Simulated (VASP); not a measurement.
Crystal: Cs2As.

```
CELL_PARAMETERS angstrom
0.00000 3.79198 3.79198
3.79198 0.00000 3.79198
3.79198 3.79198 0.00000
ATOMIC_POSITIONS crystal
Cs 0.25000 0.25000 0.25000
Cs 0.75000 0.75000 0.75000
As 0.00000 0.00000 0.00000
```

| Property | Result |
| --- | --- |
| Program | VASP 6.6.1 |
| Task | relaxation of cell and atoms |
| Functional | PBEsol |
| Potentials or basis | VASP PAW PBE potentials, release 64 (Cs_sv, As) |
| Cutoff | 500 eV |
| k mesh | 5 × 5 × 5 |
| Occupations | fermi-dirac, width 0.0902 eV |
| Spin | no spin polarisation |

At the start: pressure 7.1 GPa; volume 36.35 Å³/atom.

Question: Where does the relaxation end?

Answer: Over 5 steps the energy falls by 228.8 meV/atom and the volume is 50.25 Å³/atom (+38.2 %); space group Fm-3m (No. 225, to 0.1 Å) before and after.

Step by step:
```csv
step,energy change (eV),largest force (eV/Å),pressure (GPa),volume (Å³)
1,0.0000,0.0000,7.09,109.05
2,-0.6339,0.0000,1.31,136.47
3,-0.6805,0.0000,0.39,145.53
4,-0.6863,0.0000,0.05,149.85
5,-0.6864,0.0000,-0.02,150.75
```

Final structure:
```xyz
3
Lattice="0.0000 4.2242 4.2242 4.2242 0.0000 4.2242 4.2242 4.2242 0.0000" Properties=species:S:1:pos:R:3 pbc="T T T"
Cs    2.1121    2.1121    2.1121
Cs    6.3363    6.3363    6.3363
As    0.0000    0.0000    0.0000
```

Caveat: the volume moved by over 15 % at a fixed basis, so the end points are rough; the PAW data sets were made with another functional, which shifts forces and pressure a little.

Time and hardware: the PBEsol cell relaxation behind this (3 atoms in its input) needed 79 s (wall time) on one MPI rank of Intel Xeon 8481C. Command: `mpirun -np 1 vasp_std > vasp.out`. The host was shared with other jobs.
